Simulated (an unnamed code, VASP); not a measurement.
**Lu: VASP beside the unnamed code**

```
Lu
1.0
     3.62349    0.00000    0.00000
    -1.81175    3.13804    0.00000
     0.00000    0.00000   11.61096
Lu
4
Direct
  0.00000 0.00000 0.00000
  0.00000 0.00000 0.50000
  0.33333 0.66667 0.25000
  0.66667 0.33333 0.75000
```

Alike in both runs: task single point; functional RPBE; k mesh 12 × 12 × 4; occupations fermi-dirac, width 0.1 eV; no spin polarisation.

|  | VASP | unnamed code |
| --- | --- | --- |
| version | VASP 6.6.1 | unnamed code |
| potentials or method | VASP PAW PBE potentials, release 64 (Lu) | plane waves (420 eV) with PAW, scalar-relativistic |
| plane-wave cutoff (eV) | 600 | 420 |
| valence electrons in the cell | 100 | 100 |

|  | VASP | unnamed code | unnamed code less VASP |
| --- | --- | --- | --- |
| pressure (GPa) | -2.8 | -2.7 | +0.10 |

VASP's potentials were made for PBE, not for RPBE. With one functional, cell and mesh, what is left measures potentials, basis and numerics.

Neither program's run includes spin-orbit coupling.

Cost of the runs:

- unnamed code: 16 s of wall time on 2 threads of an Arm Neoverse V2, started by `dft run input.yaml --threads 2 --pin off --max-ram 5120MiB --backend cpu --events-out ev --progress --plain --runs-dir out`.

Each run was timed once on a shared host, so it is rough. A run may also have computed things that aren't shown. The unnamed code was a development build. These times show the scale of the cost.
